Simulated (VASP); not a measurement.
# YbMn2Sb2 (P-3m1) in VASP: single point with PBE

Aim: the single point of YbMn2Sb2 with PBE.

All numbers are computed with VASP 6.6.1; they aren't measurements. Logs are shortened: lines on timing, memory, paths and dates and some standing lists are left out, and cuts for length are marked.

### Step 1. The cell of the first run

Symmetry: P-3m1, No. 164, trigonal system. The conventional cell has a = 4.522 Å, b = 4.522 Å, c = 7.439 Å, α = 90.00°, β = 90.00°, γ = 120.00°. Within 4.3 Å of Yb (site symmetry -3m) lie 6 Sb at 3.25 Å and 6 Mn at 3.85 Å. Mn (site symmetry 3m) has 4 Sb at 2.68 to 2.76 Å and 3 Mn at 3.16 Å within 3.5 Å. Within 3.5 Å of Sb (site symmetry 3m) lie 4 Mn at 2.68 to 2.76 Å and 3 Yb at 3.25 Å.

### Step 2. Single point, PBE, collinear spin, ferrimagnetic start

Input file INCAR:

```
SYSTEM = YbMn2Sb2
  ALGO = Normal
  EDIFF = 1E-7
  ENCUT = 520
  GGA = PE
  ISIF = 2
  ISMEAR = 0
  ISPIN = 2
  LASPH = .True.
  LCHARG = .False.
  LMAXMIX = 6
  LORBIT = 11
  LREAL = .False.
  LWAVE = .False.
  MAGMOM = 1 4.5 -4.5 0 0
  NBANDS = 42
  NELM = 150
  PREC = Accurate
  SIGMA = 0.1
```

Input file KPOINTS:

```
k-points
0
Gamma
  8 8 4
  0 0 0
```

Input file POSCAR:

```
YbMn2Sb2
1.0
    4.5220013500      0.0000000000      0.0000000000
   -2.2610006800      3.9161680500      0.0000000000
    0.0000000000      0.0000000000      7.4390000000
Yb Mn Sb
1 2 2
Direct
    0.0000000000      0.0000000000      0.0000000000
    0.3333333300      0.6666666700      0.6200000000
    0.6666666700      0.3333333300      0.3800000000
    0.3333333300      0.6666666700      0.2600000000
    0.6666666700      0.3333333300      0.7400000000
```

Potentials or basis: VASP PAW PBE potentials, release 64 (Yb, Mn_pv, Sb).

On the command line:

```
$ cat potpaw_PBE.64/Yb/POTCAR potpaw_PBE.64/Mn_pv/POTCAR potpaw_PBE.64/Sb/POTCAR > POTCAR
$ mpirun -np 1 vasp_std > vasp.out
```

OUTCAR:

```text
SYSTEM = YbMn2Sb2
   EDIFF = 1E-7
   ENCUT = 520
   GGA = PE
   ISIF = 2
   ISMEAR = 0
   ISPIN = 2
   LASPH = .True.
   LORBIT = 11
   LREAL = .False.
   NELM = 150
   PREC = Accurate

 ion  position               nearest neighbor table
   1  0.000  0.000  0.000-   4 3.25   5 3.25   5 3.25   4 3.25   5 3.25   4 3.25
   2  0.333  0.667  0.620-   4 2.68   5 2.76   5 2.76   5 2.76   3 3.16   3 3.16   3 3.16
   3  0.667  0.333  0.380-   5 2.68   4 2.76   4 2.76   4 2.76   2 3.16   2 3.16   2 3.16
   4  0.333  0.667  0.260-   2 2.68   3 2.76   3 2.76   3 2.76   1 3.25   1 3.25   1 3.25
   5  0.667  0.333  0.740-   3 2.68   2 2.76   2 2.76   2 2.76   1 3.25   1 3.25   1 3.25

  LATTYP: Found a hexagonal cell.
 ALAT       =     4.5220013500
 C/A-ratio  =     1.6450680626

  Lattice vectors:

 A1 = (   4.5220013500,   0.0000000000,   0.0000000000)
 A2 = (  -2.2610006800,   3.9161680500,   0.0000000000)
 A3 = (   0.0000000000,   0.0000000000,   7.4390000000)

Analysis of symmetry for initial positions (statically):
=====================================================================
 Subroutine PRICEL returns:
 Original cell was already a primitive cell.

 Routine SETGRP: Setting up the symmetry group for a
 hexagonal supercell.

 Subroutine GETGRP returns: Found 12 space group operations
 (whereof 12 operations were pure point group operations)
 out of a pool of 24 trial point group operations.

The static configuration has the point symmetry D_3d.

Analysis of symmetry for dynamics (positions and initial velocities):
=====================================================================
 Subroutine PRICEL returns:
 Original cell was already a primitive cell.

 Routine SETGRP: Setting up the symmetry group for a
 hexagonal supercell.

 Subroutine GETGRP returns: Found 12 space group operations
 (whereof 12 operations were pure point group operations)
 out of a pool of 24 trial point group operations.

The dynamic configuration has the point symmetry D_3d.

Analysis of structural, dynamic, and magnetic symmetry:
=====================================================================
 Subroutine PRICEL returns:
 Original cell was already a primitive cell.

 Routine SETGRP: Setting up the symmetry group for a
 hexagonal supercell.

 Subroutine GETGRP returns: Found  6 space group operations
 (whereof  6 operations were pure point group operations)
[... 140 lines left out ...]
 Gauss-broadening in eV      SIGMA  =   0.10
  energy-cutoff  :      520.00
  volume of cell :      131.74
 maximum number of plane-waves:      3616
 NGX is ok and might be reduce to    36

 number of electron      59.9999993 magnetization       0.0002890

 number of electron      59.9999993 magnetization      -0.0000151

 Free energy of the ion-electron system (eV)
  ---------------------------------------------------
  ext. energy  EPLUGINS =         0.00000000
  ---------------------------------------------------
  free energy    TOTEN  =       -31.17615392 eV

  energy without entropy =      -31.16796212  energy(sigma->0) =      -31.17205802

 E-fermi :   5.2392     XC(G=0):  -9.8164

 val. band max:        5.2345373407   @ k =   0.0000   0.0000   0.2500
 cond. band min:       5.3423397467   @ k =   0.2500  -0.0000   0.0000
 fundamental gap:      0.1078024060
 Fermi energy:         5.2391747908

 spin component 1

 k-point     1 :       0.0000    0.0000    0.0000
  band No.  band energies     occupation
      1     -46.4814      1.00000
      2     -45.1897      1.00000
      3     -45.1897      1.00000
      4     -45.0170      1.00000
      5     -41.1066      1.00000
      6     -41.0876      1.00000
[... 1069 lines left out ...]
     41       9.7286      0.00000
     42      10.4530      0.00000

 [... further k-points ...]

 spin component 2

 k-point     1 :       0.0000    0.0000    0.0000
  band No.  band energies     occupation
      1     -46.4813      1.00000
      2     -45.1900      1.00000
      3     -45.1899      1.00000
      4     -45.0172      1.00000
      5     -41.1066      1.00000
      6     -41.0875      1.00000
[... 1069 lines left out ...]
     41       9.7286      0.00000
     42      10.4530      0.00000

 [... further k-points ...]

------------------------ aborting loop because EDIFF is reached ----------------------------------------

  FORCE on cell =-STRESS in cart. coord.  units (eV):
  Direction    XX          YY          ZZ          XY          YZ          ZX
  --------------------------------------------------------------------------------------
  -------------------------------------------------------------------------------------
  Total       -1.6085806     -1.6085806     -1.7886162      0.0000000     -0.0000000      0.0000000
  in kB      -19.5635132    -19.5635133    -21.7531009      0.0000000     -0.0000000      0.0000000
  external PRESSURE =     -20.2933758 kB  Pullay stress =       0.0000000 kB

 VOLUME and BASIS-vectors are now :
 -----------------------------------------------------------------------------
  energy-cutoff  :      520.00
  volume of cell :      131.74
      direct lattice vectors                 reciprocal lattice vectors
     4.522001350  0.000000000  0.000000000     0.221141022  0.127675829  0.000000000
    -2.261000680  3.916168050  0.000000000     0.000000000  0.255351657  0.000000000
     0.000000000  0.000000000  7.439000000     0.000000000  0.000000000  0.134426670

 POSITION                                       TOTAL-FORCE (eV/Angst)
 -----------------------------------------------------------------------------------
      0.00000      0.00000      0.00000        -0.000000      0.000000      0.000192
     -0.00000      2.61078      4.61218        -0.000000      0.000000     -0.049139
      2.26100      1.30539      2.82682         0.000000     -0.000000      0.048976
     -0.00000      2.61078      1.93414         0.000000      0.000000     -0.232223
      2.26100      1.30539      5.50486         0.000000      0.000000      0.232194
 -----------------------------------------------------------------------------------
    total drift:                               -0.000000      0.000000     -0.000027

  FREE ENERGIE OF THE ION-ELECTRON SYSTEM (eV)
  ---------------------------------------------------
  free  energy   TOTEN  =       -31.1761539160 eV

  energy  without entropy=      -31.1679621154  energy(sigma->0) =      -31.17205802

 total charge

# of ion       s       p       d       f       tot
--------------------------------------------------
    1        2.108   5.999   0.295  13.646  22.048
    2        0.264   6.194   4.966   0.000  11.425
    3        0.264   6.194   4.966   0.000  11.425
    4        1.104   1.409   0.026   0.000   2.539
    5        1.104   1.409   0.026   0.000   2.539
--------------------------------------------------
tot          4.846  21.205  10.280  13.646  49.976

 magnetization (x)

# of ion       s       p       d       f       tot
--------------------------------------------------
    1        0.000  -0.000   0.000   0.000   0.000
    2        0.047   0.050   3.755   0.000   3.852
    3       -0.047  -0.050  -3.755   0.000  -3.852
    4       -0.001   0.012  -0.005   0.000   0.006
    5        0.001  -0.012   0.005   0.000  -0.006
--------------------------------------------------
tot         -0.000  -0.000   0.000   0.000   0.000
```

stdout:

```text
POSCAR found type information on POSCAR YbMnSb
 POSCAR found :  3 types and       5 ions
 scaLAPACK will be used
 LDA part: xc-table for (Slater+PW92), standard interpolation
 POSCAR, INCAR and KPOINTS ok, starting setup
 FFT: planning ... GRIDC
 FFT: planning ... GRID_SOFT
 FFT: planning ... GRID
 WAVECAR not read
 entering main loop
```

It took 18 min on 1 thread of AMD EPYC 9R45 (Zen 5), shared host; peak memory 0.51 GiB.

What came out:

| Item | Value |
| --- | --- |
| Free energy | -31.1762 eV |
| Pressure | -2.0 GPa |
| Largest force | 0.232 eV/Å |
| Band gap on the k mesh | zero (filled and empty bands overlap) |
| Net moment | 0.00 μB per cell |
| Site moments | Yb +0.00; Mn +3.85, -3.85; Sb +0.01, -0.01 μB |
| Valence electrons inside the program's atomic spheres | Yb 22.05; Mn 11.43; Sb 2.54 |

Forces on the atoms (eV/Å):
```
Yb   0.000  0.000  0.000
Mn   0.000  0.000 -0.049
Mn   0.000  0.000  0.049
Sb   0.000  0.000 -0.232
Sb   0.000  0.000  0.232
```

Stress tensor (GPa, compression positive):
```
-1.96  0.00  0.00
 0.00 -1.96  0.00
 0.00  0.00 -2.18
```

Caveat: spin-orbit coupling is left out, which moves the levels of the heavy elements.

The gap in the log of VASP goes by the Fermi energy; the results here count the filled bands.